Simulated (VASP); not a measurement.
# CoSi (zincblende type) (F-43m) in VASP: further runs, part 2 of 2

VASP 6.6.1. The steps go on from the part before.

## 4. Relaxation of cell and atoms, PBE, target pressure 210 GPa, at which the enthalpy is minimised

This run uses another cell than the first one, of 8.43 Å³/atom.

INCAR reads:

```
PREC     = Accurate       # precision mode
ENCUT    = 600            # plane-wave cutoff, eV
EDIFF    = 1E-6           # SCF threshold, eV
ISMEAR   = -1             # smearing method
SIGMA    = 0.05           # smearing width, eV
LREAL    = False          # projectors in reciprocal space
LASPH    = True           # aspherical terms in the spheres
NELM     = 80             # most SCF steps
ALGO     = Normal         # electronic algorithm
ISIF     = 3              # what is computed and relaxed
LWAVE    = False          # write WAVECAR
LCHARG   = False          # write CHGCAR
GGA      = PE             # functional
IBRION   = 2              # ionic algorithm
NSW      = 60             # ionic steps
EDIFFG   = -0.005         # ionic threshold
PSTRESS  = 2100.0
```

KPOINTS reads:

```
Automatic mesh
0
Gamma
  15 15 15
```

POSCAR reads:

```
CoSi
1.0
    0.0000000000      2.0349009838      2.0349009838
    2.0349009838      0.0000000000      2.0349009838
    2.0349009838      2.0349009838      0.0000000000
Co Si
1 1
Direct
    0.0000000000      0.0000000000      0.0000000000
    0.2500000000      0.2500000000      0.2500000000
```

Potentials or basis: VASP PAW PBE potentials, release 64 (Co, Si).

Command:

```console
> cat potpaw_PBE.64/Co/POTCAR potpaw_PBE.64/Si/POTCAR > POTCAR
> mpirun -np 1 vasp_std > vasp.out
```

OUTCAR:

```text
PREC = Accurate
   ENCUT = 600
   EDIFF = 1E-6
   ISMEAR = -1
   LREAL = False
   LASPH = True
   NELM = 80
   ISIF = 3
   GGA = PE
   IBRION = 2
   NSW = 60
   EDIFFG = -0.005
   PSTRESS = 2100.0

 ion  position               nearest neighbor table
   1  0.000  0.000  0.000-   2 1.76   2 1.76   2 1.76   2 1.76
   2  0.250  0.250  0.250-   1 1.76   1 1.76   1 1.76   1 1.76

  LATTYP: Found a face centered cubic cell.
 ALAT       =     4.0698019676

  Lattice vectors:

 A1 = (   0.0000000000,   2.0349009838,   2.0349009838)
 A2 = (   2.0349009838,   0.0000000000,   2.0349009838)
 A3 = (   2.0349009838,   2.0349009838,   0.0000000000)

Analysis of symmetry for initial positions (statically):
=====================================================================
 Subroutine PRICEL returns:
 Original cell was already a primitive cell.

 Routine SETGRP: Setting up the symmetry group for a
 face centered cubic supercell.

 Subroutine GETGRP returns: Found 24 space group operations
 (whereof 24 operations were pure point group operations)
 out of a pool of 48 trial point group operations.

The static configuration has the point symmetry T_d .

Analysis of symmetry for dynamics (positions and initial velocities):
=====================================================================
 Subroutine PRICEL returns:
 Original cell was already a primitive cell.

 Routine SETGRP: Setting up the symmetry group for a
 face centered cubic supercell.

[... 189 lines left out ...]

 number of electron      12.9999998 magnetization

 E-fermi :   7.7962     XC(G=0): -11.2747

 val. band max:        7.7939921737   @ k =  -0.3333   0.3333   0.0000
 cond. band min:       7.8351222045   @ k =  -0.3333   0.1333   0.0000
 fundamental gap:      0.0411300308
 Fermi energy:         7.7961972010

 k-point     1 :       0.0000    0.0000    0.0000
  band No.  band energies     occupation
      1      -2.9983      2.00000
      2       5.0421      2.00000
      3       5.0421      2.00000
      4       5.0421      2.00000
      5       6.4820      2.00000
      6       6.4820      2.00000
      7      15.4143      0.00000
      8      15.4143      0.00000
      9      15.4143      0.00000
     10      16.0811      0.00000
[... 370 lines left out ...]
  energy  without entropy=       -6.3730119143  energy(sigma->0) =       -6.37544502

  enthalpy is  TOTEN    =        18.1510380878 eV   P V=       24.5289162162

[... ionic steps 4 to 14 ...]

--------------------------------------- Ionic step       15  -------------------------------------------

 number of electron      12.9999995 magnetization

------------------------ aborting loop because EDIFF is reached ----------------------------------------
[... 71 lines left out ...]
--------------------------------------- Ionic step       17  -------------------------------------------

 number of electron      12.9999995 magnetization

 Free energy of the ion-electron system (eV)
  ---------------------------------------------------
  ext. energy  EPLUGINS =         0.00000000
  ---------------------------------------------------
  free energy    TOTEN  =        -5.89451835 eV

  energy without entropy =       -5.88968255  energy(sigma->0) =       -5.89210045

 E-fermi :  14.4193     XC(G=0): -13.4493

 val. band max:       14.3949697549   @ k =   0.4667   0.2000   0.0667
 cond. band min:      14.4217182528   @ k =  -0.3333   0.2667   0.0000
 fundamental gap:      0.0267484979
 Fermi energy:        14.4192574902

 k-point     1 :       0.0000    0.0000    0.0000
  band No.  band energies     occupation
      1       0.3873      2.00000
      2       9.7870      2.00000
      3       9.7870      2.00000
      4       9.7870      2.00000
      5      11.6124      2.00000
      6      11.6124      2.00000
      7      23.8419      0.00000
      8      23.8419      0.00000
      9      23.8419      0.00000
     10      26.7240      0.00000
[... 332 lines left out ...]
  energy  without entropy=       -5.8896825529  energy(sigma->0) =       -5.89210045

  enthalpy is  TOTEN    =        18.1322554954 eV   P V=       24.0267738456

 reached required accuracy - stopping structural energy minimisation
```

Run time: 2.5 min. Hardware: 1 thread of Intel Xeon 8259CL, shared host; peak memory 0.17 GiB.

What came out:

| Quantity | Value |
| --- | --- |
| Free energy | -5.8945 eV |
| Relaxed volume | 9.17 Å³/atom |
| Relaxed cell | a = 2.960 Å, b = 2.960 Å, c = 2.960 Å, α = 60.00°, β = 60.00°, γ = 60.00° |
| Space group after relaxing (to 0.1 Å) | F-43m (No. 216) |
| Energy change on relaxing (the run minimises the enthalpy) | -1130.0 meV/atom |
| Ionic steps | 17 |
| Pressure after relaxing | 210.1 GPa |
| Band gap on the k mesh | zero (an odd number of electrons rules out a gap without spin polarisation) |

The path:
| step | energy change (eV) | largest force (eV/Å) | pressure (GPa) | volume (Å³) |
| --- | --- | --- | --- | --- |
| 1 | 0.0000 | 0.0000 | 283.62 | 16.85 |
| 2 | -7.7886 | 0.0000 | 23.17 | 28.17 |
| 3 | -2.7433 | 0.0000 | 194.41 | 18.71 |
| 4 | -2.2844 | 0.0000 | 209.28 | 18.35 |
| 5 | -2.2441 | 0.0000 | 210.53 | 18.32 |
| 6 | -2.2448 | 0.0000 | 210.39 | 18.32 |
| 7 | -2.2467 | 0.0000 | 210.51 | 18.32 |
| 8 | -2.2467 | 0.0000 | 210.48 | 18.32 |
| 9 | -2.2467 | 0.0000 | 210.47 | 18.32 |
| 10 | -2.2467 | 0.0000 | 210.47 | 18.32 |
| 11 | -2.2468 | 0.0000 | 210.45 | 18.32 |
| 12 | -2.2471 | 0.0000 | 210.42 | 18.32 |
| 13 | -2.2475 | 0.0000 | 210.35 | 18.32 |
| 14 | -2.2483 | 0.0000 | 210.20 | 18.32 |
| 15 | -2.2500 | 0.0000 | 210.40 | 18.32 |
| 16 | -2.2533 | 0.0000 | 210.28 | 18.33 |
| 17 | -2.2600 | 0.0000 | 210.07 | 18.33 |

Final structure:
```
Co Si
1.0
     0.00000    2.09276    2.09276
     2.09276    0.00000    2.09276
     2.09276    2.09276    0.00000
Co Si
1 1
Direct
  0.00000 0.00000 0.00000
  0.25000 0.25000 0.25000
```

Caveat: the cell is relaxed towards a set pressure, so the run minimises the enthalpy, not the energy; the run has no spin polarisation. Spin polarisation is off, so any magnetic state and its effect on volume and gap are missing.

## 5. Relaxation of cell and atoms, PBE, target pressure 210 GPa, at which the enthalpy is minimised

INCAR reads:

```
PREC = Accurate
ENCUT = 600
EDIFF = 1E-6
ISMEAR = -1
SIGMA = 0.05
LREAL = F
LASPH = T
NELM = 100
ALGO = Normal
ISIF = 3
LWAVE = F
LCHARG = F
GGA = PE
IBRION = 2
NSW = 32
EDIFFG = -0.005
PSTRESS = 2100.0
```

KPOINTS is that of step 4.

POSCAR reads:

```
CoSi
1.0
    0.0000000000      2.0890972439      2.0890972439
    2.0890972439      0.0000000000      2.0890972439
    2.0890972439      2.0890972439      0.0000000000
Co Si
1 1
Direct
    0.0000000000      0.0000000000      0.0000000000
    0.2500000000      0.2500000000      0.2500000000
```

Command:

```console
> cat potpaw_PBE.64/Co/POTCAR potpaw_PBE.64/Si/POTCAR > POTCAR
> mpirun -np 1 vasp_std > vasp.out
```

It took 48 s on 1 thread of Intel Xeon 8259CL, shared host; peak memory 0.17 GiB.

Results (log left out):

```yaml
Free_energy: -5.8984 eV
Relaxed_volume: 9.17 Å³/atom
Relaxed_cell: a = 2.960 Å, b = 2.960 Å, c = 2.960 Å, α = 60.00°, β = 60.00°, γ = 60.00°
Space_group_after_relaxing_to_0.1_Å: F-43m (No. 216)
Energy_change_on_relaxing_the_run_minimises_the_enthalpy: -65.0 meV/atom
Ionic_steps: 3
Pressure_after_relaxing: 210.0 GPa
Band_gap_on_the_k_mesh: zero (an odd number of electrons rules out a gap without spin polarisation)
```

Step by step:
| step | energy change (eV) | largest force (eV/Å) | pressure (GPa) | volume (Å³) |
| --- | --- | --- | --- | --- |
| 1 | 0.0000 | 0.0000 | 214.12 | 18.24 |
| 2 | -0.7861 | 0.0000 | 188.71 | 18.86 |
| 3 | -0.1300 | 0.0000 | 209.96 | 18.33 |

Final structure:
```yaml
crystal:
  lattice:
    - [0.00000, 2.09284, 2.09284]
    - [2.09284, 0.00000, 2.09284]
    - [2.09284, 2.09284, 0.00000]
  atoms:
    - { symbol: Co, position: [0.00000, 0.00000, 0.00000] }
    - { symbol: Si, position: [0.25000, 0.25000, 0.25000] }
```

Levels at points of the mesh, in eV from the Fermi level:
| k point | band 3 | band 4 | band 5 | band 6 | band 7 | band 8 | band 9 | band 10 |
| --- | --- | --- | --- | --- | --- | --- | --- | --- |
| (0.00, 0.00, 0.00) | -4.63 | -4.63 | -2.81 | -2.81 | 9.42 | 9.42 | 9.42 | 12.30 |

Caveat: the cell is relaxed towards a set pressure, so the run minimises the enthalpy, not the energy; the run has no spin polarisation. Spin polarisation is off, so any magnetic state and its effect on volume and gap are missing.

## 6. The runs side by side

| task | cell | cutoff (eV) | gap on the mesh (eV) | pressure (GPa) |
| --- | --- | --- | --- | --- |
| single point | a = 2.954 Å, angles 60.0°, 2 atoms | 520 | none | 214.2 |
| single point | a = 2.955 Å, angles 60.0°, 2 atoms | 520 | none | 213.5 |
| relaxation of cell and atoms | relaxed to 210 GPa from a = 2.878 Å, angles 60.0°, 2 atoms | 600 | none | 210.1 |
| relaxation of cell and atoms | relaxed to 210 GPa from a = 2.954 Å, angles 60.0°, 2 atoms | 600 | none | 210.0 |

Alike in all rows: level PBE; potentials or basis VASP PAW PBE potentials, release 64 (Co, Si); no spin polarisation; k mesh 15 × 15 × 15; smearing fermi-dirac 0.05 eV.

Caveats: the run has no spin polarisation; the cell stands under pressure (at least some runs); the cell is relaxed towards a set pressure, so the run minimises the enthalpy, not the energy (at least some runs).

Total energies depend on the potentials used, so only differences within one code and one set of settings carry meaning.
